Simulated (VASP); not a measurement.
Crystal: LaMgO3.

```
CELL_PARAMETERS angstrom
3.94579 0.00000 0.00000
0.00000 3.94579 0.00000
0.00000 0.00000 3.94579
ATOMIC_POSITIONS crystal
La 0.00000 0.00000 0.00000
Mg 0.50000 0.50000 0.50000
O 0.50000 0.50000 0.00000
O 0.50000 0.00000 0.50000
O 0.00000 0.50000 0.50000
```

```yaml
Program: VASP 6.6.1
Task: relaxation of cell and atoms
Functional: LDA
Potentials_or_basis: VASP PAW LDA potentials, release 64 (La, Mg_sv, O)
Cutoff: 840 eV
k_mesh: 7 × 7 × 7
Occupations: fermi-dirac, width 0.1 eV
Spin: no spin polarisation
```

At the start: pressure -10.2 GPa; volume 12.29 Å³/atom.

Task: How do energy, volume and symmetry change on relaxing?

Result: Over 3 steps the energy falls by 29.4 meV/atom and the volume is 11.42 Å³/atom (-7.0 %); space group Pm-3m (No. 221, to 0.1 Å) before and after.

The path:
```
step  energy change (eV)  largest force (eV/Å)  pressure (GPa)  volume (Å³)
   1              0.0000                0.0000          -10.21        61.43
   2             -0.0923                0.0000            7.63        54.73
   3             -0.1469                0.0000           -0.02        57.12
```

Final structure:
```yaml
crystal:
  lattice:
    - [3.85122, 0.00000, 0.00000]
    - [0.00000, 3.85122, 0.00000]
    - [0.00000, 0.00000, 3.85122]
  atoms:
    - { symbol: La, position: [0.00000, 0.00000, 0.00000] }
    - { symbol: Mg, position: [0.50000, 0.50000, 0.50000] }
    - { symbol: O, position: [0.50000, 0.50000, 0.00000] }
    - { symbol: O, position: [0.50000, 0.00000, 0.50000] }
    - { symbol: O, position: [0.00000, 0.50000, 0.50000] }
```

Caveat: an odd number of electrons without spin polarisation forces a metal; a magnetic or distorted state may lie lower.

Time and hardware: the LDA cell relaxation behind this (5 atoms in its input) took 3.8 min of wall time on one MPI rank of Intel Xeon Platinum 8259CL (Skylake/Cascade Lake). Launch command: `mpirun -np 1 vasp_std > vasp.out`. The host was shared with other jobs, which can slow a run.
